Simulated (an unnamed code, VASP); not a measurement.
## Two plane-wave programs on Cu

```xyz
1
Lattice="0.0000 1.8183 1.8183 1.8183 0.0000 1.8183 1.8183 1.8183 0.0000" Properties=species:S:1:pos:R:3 pbc="T T T"
Cu    0.0000    0.0000    0.0000
```

Alike in both runs: functional PBE; k mesh 8 × 8 × 8; occupations gaussian, width 0.1 eV; no spin polarisation.

The unnamed code relaxed the structure, and its values are those at the end. VASP's run is a single point on that final structure, the one shown.

|  | VASP | unnamed code |
| --- | --- | --- |
| version | VASP 6.6.1 | unnamed code |
| potentials or method | VASP PAW PBE potentials, release 64 (Cu) | scalar-relativistic, plane waves, PAW |
| plane-wave cutoff (eV) | 600 | 420 |
| valence electrons in the cell | 11 | 19 |

|  | VASP | unnamed code | unnamed code less VASP |
| --- | --- | --- | --- |
| gap on the k mesh at the Fermi level (eV) | none | none | - |
| pressure (GPa) | 0.6 | 0.0 | -0.59 |

A gap of «none» marks a metal or a gap that the smearing closes. With one functional, cell and mesh, what is left measures potentials, basis and numerics. VASP's potentials hold 11 valence electrons a cell and the unnamed code's 19, so a difference there can come from the potentials and not from the codes.

The k mesh is coarse, so the values compare programs but aren't converged.

Cost of the runs:

- unnamed code: 2.9 s of wall time on 1 thread of an Intel Xeon Platinum 8488C (Sapphire Rapids), started by `dft run input.yaml --threads 1 --pin off --max-ram 2560MiB --backend cpu --events-out ev --progress --plain --runs-dir out`.

Each time is that of a single run on a shared host, so it is rough. The unnamed code's time covers its whole relaxation, of 6 steps. The unnamed code was a development build.
